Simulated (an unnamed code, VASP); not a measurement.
# GaP: VASP beside the unnamed code

```
Ga P
1.0
     0.02322    2.76869    2.81001
     2.70759    0.02322    2.81001
     2.73081    2.79191    0.00000
Ga P
1 1
Direct
  0.98899 0.98899 0.01101
  0.76101 0.76101 0.73899
```

Alike in both runs: task single point; functional PBEsol; k mesh 8 × 8 × 8; occupations gaussian, width 0.02 eV; no spin polarisation.

|  | VASP | unnamed code |
| --- | --- | --- |
| version | VASP 6.6.1 | unnamed code |
| potentials or method | VASP PAW PBE potentials, release 64 (Ga_d, P), cutoff 500 eV | scalar-relativistic, plane waves, PAW |
| valence electrons in the cell | 18 | 18 |

```csv
,VASP,unnamed code,unnamed code less VASP
gap on the k mesh at the Fermi level (eV),0.84,0.83,-0.002
least direct gap on the mesh (eV),0.99,0.98,-0.006
pressure (GPa),-3.4,-3.3,+0.08
"traceless stress, the component that is largest in VASP (GPa)",-1.61,-1.61,-0.004
rms of the force components (eV/Å),0.569,0.573,+0.0040
```

VASP's potentials were made for PBE, not for PBEsol. Atom by atom the forces differ by 0.004 eV/Å (rms over components). With one functional, cell and mesh, what is left measures potentials, basis and numerics.

Run times:

|  | VASP | unnamed code |
| --- | --- | --- |
| wall time | not given | 17 s |
| run on | 1 core | 1 thread |
| processor | AMD EPYC 7R13 | not recorded |
| launch command | `mpirun -np 1 vasp_std > vasp.out` | `dft run input.yaml --threads 1 --pin off --max-ram 1331MiB --backend cpu --events-out ev --progress --plain --runs-dir out` |

Each run was timed once on a shared host, so it is rough. A run may also have computed things that aren't shown. The unnamed code was a development build. These times show the scale of the cost.
